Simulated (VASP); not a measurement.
Input of a VASP 6.6.1 run:

The input INCAR:

```
SYSTEM = SnSe
PREC = Accurate ; ENCUT = 500
EDIFF = 1E-6 ; ISMEAR = -1
SIGMA = 0.02 ; LREAL = .False.
LASPH = .True. ; NELM = 120
ALGO = Normal ; ISIF = 2
LWAVE = .False. ; LCHARG = .True.
GGA = PE ; LELF = .True.
LVHAR = .True. ; NBANDS = 17
GGA_COMPAT = .False.
```

Contents of KPOINTS:

```
regular mesh
0
Gamma
  6 6 6
  0 0 0
```

POSCAR

```
SnSe
1.0
    0.0000000000      3.3639842963      3.3639842963
    3.3639842963      0.0000000000      3.3639842963
    3.3639842963      3.3639842963      0.0000000000
Sn Se
1 1
Direct
    0.0000000000      0.0000000000      0.0000000000
    0.2500000000      0.2500000000      0.2500000000
```

Potentials or basis: VASP PAW PBE potentials, release 64 (Sn_d, Se).

The run is started by

```bash
$ cat potpaw_PBE.64/Sn_d/POTCAR potpaw_PBE.64/Se/POTCAR > POTCAR
$ mpirun -np 1 vasp_std > vasp.out
```

(1) What does it give for the pressure?

(2) Predict the band gap on the k mesh.

## Answers

(1) 0.8 GPa.

(2) 0.15 eV (least direct gap 0.64 eV).

Caveat: the structure was generated, so it needn't be the stable form of SnSe; semilocal functionals underestimate gaps, and a narrow one can read as zero; spin-orbit coupling is left out, which moves the levels of the heavy elements.

Run time: the PBE single point behind this (2 atoms in its input) took 46 s on one MPI rank of Intel Xeon 8481C. The host was shared with other jobs, which can slow a run.
